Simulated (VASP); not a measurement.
# Tl (Im-3m) in VASP: a series of runs

The runs below take Tl through single point, relaxation of cell and atoms, with LDA.

Everything below comes from runs of VASP 6.6.1. Logs are shortened: lines on timing, memory, paths and dates and some standing lists are left out, and cuts for length are marked.

## 1. The cell of the first run

It takes space group Im-3m (No. 229, cubic). The conventional cell has a = 3.759 Å, b = 3.759 Å, c = 3.759 Å, α = 90.00°, β = 90.00°, γ = 90.00°. Within 4.3 Å of Tl (site symmetry m-3m) lie 14 Tl at 3.26 to 3.76 Å.

This isn't the form of Tl at room conditions, which is hcp.

## 2. Single point, LDA

The input, INCAR:

```
SYSTEM = Tl
ALGO = Normal
EDIFF = 1E-6
ENCUT = 520
GGA = CA
ISIF = 2
ISMEAR = -1
LASPH = .TRUE.
LCHARG = .TRUE.
LELF = .TRUE.
LREAL = .FALSE.
LVHAR = .TRUE.
LWAVE = .FALSE.
NBANDS = 12
NELM = 80
PREC = Accurate
SIGMA = 0.05
```

The input, KPOINTS:

```
k-points
0
G
  14 14 14
  0 0 0
```

The input, POSCAR:

```
Tl
1.0
   -1.8795364407      1.8795364407      1.8795364407
    1.8795364407     -1.8795364407      1.8795364407
    1.8795364407      1.8795364407     -1.8795364407
Tl
1
Direct
    0.0000000000      0.0000000000      0.0000000000
```

Potentials or basis: VASP PAW LDA potentials, release 64 (Tl_d).

Started as:

```
> cat potpaw_LDA.64/Tl_d/POTCAR > POTCAR
> mpirun -np 1 vasp_std > vasp.out
```

OUTCAR:

```text
SYSTEM = Tl
   EDIFF = 1E-6
   ENCUT = 520
   GGA = CA
   ISIF = 2
   ISMEAR = -1
   LASPH = .TRUE.
   LREAL = .FALSE.
   NELM = 80
   PREC = Accurate

 ion  position               nearest neighbor table
   1  0.000  0.000  0.000-

  LATTYP: Found a body centered cubic cell.
 ALAT       =     3.7590728814

  Lattice vectors:

 A1 = (  -1.8795364407,   1.8795364407,   1.8795364407)
 A2 = (   1.8795364407,  -1.8795364407,   1.8795364407)
 A3 = (   1.8795364407,   1.8795364407,  -1.8795364407)

Analysis of symmetry for initial positions (statically):
=====================================================================
 Subroutine PRICEL returns:
 Original cell was already a primitive cell.

 Routine SETGRP: Setting up the symmetry group for a
 body centered cubic supercell.

 Subroutine GETGRP returns: Found 48 space group operations
 (whereof 48 operations were pure point group operations)
 out of a pool of 48 trial point group operations.

The static configuration has the point symmetry O_h .

Analysis of symmetry for dynamics (positions and initial velocities):
=====================================================================
 Subroutine PRICEL returns:
 Original cell was already a primitive cell.

 Routine SETGRP: Setting up the symmetry group for a
 body centered cubic supercell.

 Subroutine GETGRP returns: Found 48 space group operations
 (whereof 48 operations were pure point group operations)
 out of a pool of 48 trial point group operations.

The dynamic configuration has the point symmetry O_h .

 Subroutine INISYM returns: Found 48 space group operations
 (whereof 48 operations are pure point group operations),
 and found     1 'primitive' translations

----------------------------------------------------------------------------------------

                                     Primitive cell

  volume of cell :      26.5590

  direct lattice vectors                    reciprocal lattice vectors
    -1.879536441  1.879536441  1.879536441     0.000000000  0.266023041  0.266023041
     1.879536441 -1.879536441  1.879536441     0.266023041  0.000000000  0.266023041
     1.879536441  1.879536441 -1.879536441     0.266023041  0.266023041  0.000000000

  length of vectors
     3.255452610  3.255452610  3.255452610     0.376213393  0.376213393  0.376213393

  position of ions in fractional coordinates (direct lattice)
     0.000000000  0.000000000  0.000000000

  ion indices of the primitive-cell ions
   primitive index   ion index
                 1           1

----------------------------------------------------------------------------------------

 KPOINTS: k-points

Automatic generation of k-mesh.
 Grid dimensions read from file:
 generate k-points for:   14   14   14

 Generating k-lattice:

  Cartesian coordinates                     Fractional coordinates (reciprocal lattice)
     0.000000000  0.019001646  0.019001646     0.071428571  0.000000000  0.000000000
     0.019001646  0.000000000  0.019001646     0.000000000  0.071428571  0.000000000
     0.019001646  0.019001646  0.000000000     0.000000000  0.000000000  0.071428571

  Length of vectors
     0.026872385  0.026872385  0.026872385

  Shift w.r.t. Gamma in fractional coordinates (k-lattice)
     0.000000000  0.000000000  0.000000000

 Subroutine IBZKPT returns following result:
 ===========================================

 Found    104 irreducible k-points:

 Following reciprocal coordinates:
            Coordinates               Weight
  0.000000  0.000000  0.000000      1.000000
  0.071429  0.000000  0.000000     12.000000
  0.142857  0.000000  0.000000     12.000000
  0.214286  0.000000  0.000000     12.000000
  0.285714  0.000000  0.000000     12.000000
  0.357143  0.000000  0.000000     12.000000
[... 16 lines left out ...]
  0.285714  0.285714  0.000000     24.000000
  0.357143  0.285714 -0.000000     24.000000
 [... further k-points ...]
   k-points           NKPTS =    104   k-points in BZ     NKDIM =    104   number of bands    NBANDS=     12
   number of dos      NEDOS =    301   number of ions     NIONS =      1
   total plane-waves  NPLWV =  13824
   dimension x,y,z NGX =    24 NGY =   24 NGZ =   24
   dimension x,y,z NGXF=    48 NGYF=   48 NGZF=   48
   ions per type =               1
   NGX,Y,Z   is equivalent  to a cutoff of  12.26, 12.26, 12.26 a.u.
   NGXF,Y,Z  is equivalent  to a cutoff of  24.51, 24.51, 24.51 a.u.
 SYSTEM =  Tl
   PREC   = accura    normal or accurate (medium, high low for compatibility)
   ISTART =      0    job   : 0-new  1-cont  2-samecut
   ICHARG =      2    charge: 1-file 2-atom 10-const
   ISPIN  =      1    spin polarized calculation?
   LNONCOLLINEAR =      F non collinear calculations
   LSORBIT =      F    spin-orbit coupling
   LASPH  =      T    aspherical Exc in radial PAW
   ENCUT  =  520.0 eV  38.22 Ry    6.18 a.u.   6.05  6.05  6.05*2*pi/ulx,y,z
   NELM   =     80;   NELMIN=  2; NELMDL= -5     # of ELM steps
   EDIFF  = 0.1E-05   stopping-criterion for ELM
   LREAL  =      F    real-space projection
   EDIFFG = 0.1E-04   stopping-criterion for IOM
   NSW    =      0    number of steps for IOM
   IBRION =     -1    ionic relax: 0-MD 1-quasi-New 2-CG
   NFREE  =      0    steps in history (QN), initial steepest desc. (CG)
   ISIF   =      2    stress and relaxation
   ISYM   =      2    0-nonsym 1-usesym 2-fastsym
   POTIM  = 0.5000    time-step for ionic-motion
   TEBEG  =    0.0;   TEEND  =   0.0 temperature during run
   PSTRESS=    0.0 pullay stress
   NELECT =      13.0000    total number of electrons
   NUPDOWN=      -1.0000    fix difference up-down
   EMIN   =  10.00;   EMAX   =-10.00  energy-range for DOS
   EFERMI =   0.00;   METHOD = LEGACY
   ISMEAR =    -1;   SIGMA  =   0.05  broadening in eV -4-tet -1-fermi 0-gaus
   EFERMI_NEDOS =   21; number of points for ismear=-14 and -15
   IALGO  =     38    algorithm
   IMIX   =      4    mixing-type and parameters
     AMIX     =   0.40;   BMIX     =  1.00
     AMIX_MAG =   1.60;   BMIX_MAG =  1.00
  volume/ion in A,a.u.               =      26.56       179.23
  Fermi-wavevector in a.u.,A,eV,Ry     =   1.290185  2.438095 22.647937  1.664576
  Thomas-Fermi vector in A             =   2.422032
   LORBIT       =      0    0 simple, 1 ext, 2 COOP (PROOUT), +10 PAW based schemes
   GGA     = CA    functional components
   LHFCALC =     F    Hartree Fock is set to
   AEXX    =    0.0000 exact exchange contribution
   IVDW    =     0    specifies the selected vdW correction
   LEPSILON=     F    determine dielectric tensor
   LRPA    =     F    only Hartree local field effects (RPA)
 non-spin polarized calculation
  energy-cutoff  :      520.00
  volume of cell :       26.56
 maximum number of plane-waves:       727
   NGX = 13   NGY = 13   NGZ = 13

 number of electron      12.9999994 magnetization

 Free energy of the ion-electron system (eV)
  ---------------------------------------------------
  ext. energy  EPLUGINS =         0.00000000
  ---------------------------------------------------
  free energy    TOTEN  =        -2.93127874 eV

  energy without entropy =       -2.92774361  energy(sigma->0) =       -2.92951117

 E-fermi :   7.0932     XC(G=0): -10.8771

 val. band max:        7.0758343698   @ k =  -0.4286   0.5000   0.2857
 cond. band min:       7.2276689729   @ k =  -0.4286   0.4286   0.2857
 fundamental gap:      0.1518346031
 Fermi energy:         7.0931686393

 k-point     1 :       0.0000    0.0000    0.0000
  band No.  band energies     occupation
      1      -4.6447      2.00000
      2      -4.6447      2.00000
      3      -4.6447      2.00000
      4      -4.1223      2.00000
      5      -4.1223      2.00000
      6      -3.4855      2.00000
      7      18.6947      0.00000
      8      18.6947      0.00000
      9      18.6947      0.00000
     10      19.6240      0.00000
     11      19.6240      0.00000
     12      19.6240      0.00000

 k-point     2 :       0.0714    0.0000    0.0000
  band No.  band energies     occupation
      1      -4.6562      2.00000
      2      -4.6377      2.00000
      3      -4.6056      2.00000
      4      -4.1351      2.00000
      5      -4.1223      2.00000
      6      -3.3609      2.00000
      7      17.3616      0.00000
      8      18.2179      0.00000
      9      18.3525      0.00000
     10      19.2992      0.00000
     11      19.5721      0.00000
     12      19.6368      0.00000

 k-point     3 :       0.1429    0.0000    0.0000
  band No.  band energies     occupation
      1      -4.6883      2.00000
      2      -4.6323      2.00000
      3      -4.4942      2.00000
      4      -4.1668      2.00000
      5      -4.1223      2.00000
      6      -2.9749      2.00000
      7      14.8257      0.00000
      8      17.1470      0.00000
      9      17.4675      0.00000
     10      18.8686      0.00000
     11      19.4448      0.00000
     12      19.9912      0.00000
[... 286 lines left out ...]
 k-point    23 :       0.2857    0.2857    0.0000
  band No.  band energies     occupation
      1      -4.8230      2.00000
      2      -4.5189      2.00000
      3      -4.2943      2.00000
      4      -4.1436      2.00000
      5      -4.0098      2.00000
      6       2.2716      2.00000
      7       6.2508      2.00000
      8       8.0892      0.00000
      9      13.8268      0.00000
     10      20.5648      0.00000
     11      21.0141      0.00000
     12      23.1334      0.00000

 k-point    24 :       0.3571    0.2857   -0.0000
  band No.  band energies     occupation
      1      -4.8239      2.00000
      2      -4.4751      2.00000
      3      -4.3332      2.00000
      4      -4.1114      2.00000
      5      -4.0320      2.00000
      6       2.8159      2.00000
      7       5.9886      2.00000
      8       7.4592      0.00132
      9      13.7428      0.00000
     10      20.6791      0.00000
     11      21.6725      0.00000
     12      22.1716      0.00000

 [... further k-points ...]

------------------------ aborting loop because EDIFF is reached ----------------------------------------

  FORCE on cell =-STRESS in cart. coord.  units (eV):
  Direction    XX          YY          ZZ          XY          YZ          ZX
  --------------------------------------------------------------------------------------
  -------------------------------------------------------------------------------------
  Total        0.2132998      0.2132998      0.2132998      0.0000000     -0.0000000      0.0000000
  in kB       12.8673428     12.8673428     12.8673428      0.0000000     -0.0000000      0.0000000
  external PRESSURE =      12.8673428 kB  Pullay stress =       0.0000000 kB

 VOLUME and BASIS-vectors are now :
 -----------------------------------------------------------------------------
  energy-cutoff  :      520.00
  volume of cell :       26.56
      direct lattice vectors                 reciprocal lattice vectors
    -1.879536441  1.879536441  1.879536441     0.000000000  0.266023041  0.266023041
     1.879536441 -1.879536441  1.879536441     0.266023041  0.000000000  0.266023041
     1.879536441  1.879536441 -1.879536441     0.266023041  0.266023041  0.000000000

 POSITION                                       TOTAL-FORCE (eV/Angst)
 -----------------------------------------------------------------------------------
      0.00000      0.00000      0.00000         0.000000      0.000000      0.000000
 -----------------------------------------------------------------------------------
    total drift:                               -0.000000      0.000000      0.000000

  FREE ENERGIE OF THE ION-ELECTRON SYSTEM (eV)
  ---------------------------------------------------
  free  energy   TOTEN  =        -2.9312787377 eV

  energy  without entropy=       -2.9277436101  energy(sigma->0) =       -2.92951117
```

It took 11 s on 1 thread of AMD EPYC 9R45 (Zen 5), shared host; peak memory 0.12 GiB.

Results:

- Free energy: -2.9313 eV
- Pressure: 1.3 GPa
- Band gap on the k mesh: zero (an odd number of electrons rules out a gap without spin polarisation)

Caveat: spin-orbit coupling is left out, which moves the levels of the heavy elements.

## 3. Relaxation of cell and atoms, LDA, target pressure 1.2 GPa, at which the enthalpy is minimised

The input, INCAR:

```
  PREC = Accurate
  ENCUT = 600
  EDIFF = 1E-7
  ISMEAR = -1
  SIGMA = 0.05
  LREAL = F
  LASPH = T
  NELM = 60
  ALGO = Normal
  ISIF = 3
  LWAVE = F
  LCHARG = F
  GGA = CA
  IBRION = 2
  NSW = 60
  EDIFFG = -0.005
  PSTRESS = 12.0
```

The input, KPOINTS:

```
regular mesh
0
Gamma
  14 14 14
```

POSCAR is that of step 2.

Potentials or basis: VASP PAW LDA potentials, release 64 (Tl_d).

Started as:

```
> cat potpaw_LDA.64/Tl_d/POTCAR > POTCAR
> mpirun -np 1 vasp_std > vasp.out
```

Wall time 15 s (1 thread of Intel Xeon 8481C, shared host); peak memory 0.16 GiB.

Results (log left out):

```
Free energy                                                : -2.9320 eV
Relaxed volume                                             : 26.65 Å³/atom
Relaxed cell                                               : a = 3.259 Å, b = 3.259 Å, c = 3.259 Å, α = 109.47°, β = 109.47°, γ = 109.47°
Space group after relaxing (to 0.1 Å)                      : Im-3m (No. 229)
Energy change on relaxing (the run minimises the enthalpy) : -0.7 meV/atom
Ionic steps                                                : 2
Pressure after relaxing                                    : 1.2 GPa
Band gap on the k mesh                                     : zero (an odd number of electrons rules out a gap without spin polarisation)
```

Step by step:
| step | energy change (eV) | largest force (eV/Å) | pressure (GPa) | volume (Å³) |
| --- | --- | --- | --- | --- |
| 1 | 0.0000 | 0.0000 | 1.34 | 26.56 |
| 2 | -0.0007 | 0.0000 | 1.17 | 26.65 |

Final structure:
```yaml
crystal:
  lattice:
    - [-1.88166, 1.88166, 1.88166]
    - [1.88166, -1.88166, 1.88166]
    - [1.88166, 1.88166, -1.88166]
  atoms:
    - { symbol: Tl, position: [0.00000, 0.00000, 0.00000] }
```

Levels at points of the mesh, in eV from the Fermi level:
```tsv
k point	band 4	band 5	band 6	band 7	band 8	band 9
(0.00, 0.00, 0.00)	-11.21	-11.21	-10.55	11.56	11.56	11.56
(0.50, 0.00, 0.00)	-11.21	-10.87	-4.96	-3.03	6.10	7.38
(0.50, 0.50, 0.50)	-10.96	-10.96	-1.16	1.40	1.40	1.40
```

Caveat: the cell is relaxed towards a set pressure, so the run minimises the enthalpy, not the energy; spin-orbit coupling is left out, which moves the levels of the heavy elements.

## 4. Single point, LDA

The input, INCAR:

```
PREC = Accurate
ENCUT = 520
EDIFF = 1E-6
ISMEAR = -1
SIGMA = 0.05
LREAL = False
LASPH = True
NELM = 80
ALGO = Normal
ISIF = 2
LWAVE = False
LCHARG = False
GGA = CA
NBANDS = 12
```

The input, KPOINTS:

```
Automatic mesh
0
Gamma
  14 14 14
```

POSCAR is that of step 3.

Started as:

```
> cat potpaw_LDA.64/Tl_d/POTCAR > POTCAR
> mpirun -np 1 vasp_std > vasp.out
```

Wall time 11 s (1 thread of Intel Xeon 8481C, shared host); peak memory 0.15 GiB.

The run converged. Its results:

* Free energy: -2.9313 eV
* Pressure: 1.3 GPa
* Band gap on the k mesh: zero (an odd number of electrons rules out a gap without spin polarisation)

Levels at points of the mesh, in eV from the Fermi level:
```
           k point  band 2  band 3  band 4  band 5  band 6  band 7  band 8  band 9  band 10  band 11
(0.00, 0.00, 0.00)  -11.74  -11.74  -11.22  -11.22  -10.58   11.60   11.60   11.60    12.53    12.53
(0.50, 0.00, 0.00)  -11.96  -11.25  -11.21  -10.87   -4.95   -3.04    6.11    7.40    10.82    11.88
(0.50, 0.50, 0.50)  -12.01  -10.95  -10.95  -10.95   -1.13    1.40    1.40    1.40     6.87     6.87
```

Caveat: spin-orbit coupling is left out, which moves the levels of the heavy elements.

The gap in the log of VASP goes by the Fermi energy; the results here count the filled bands.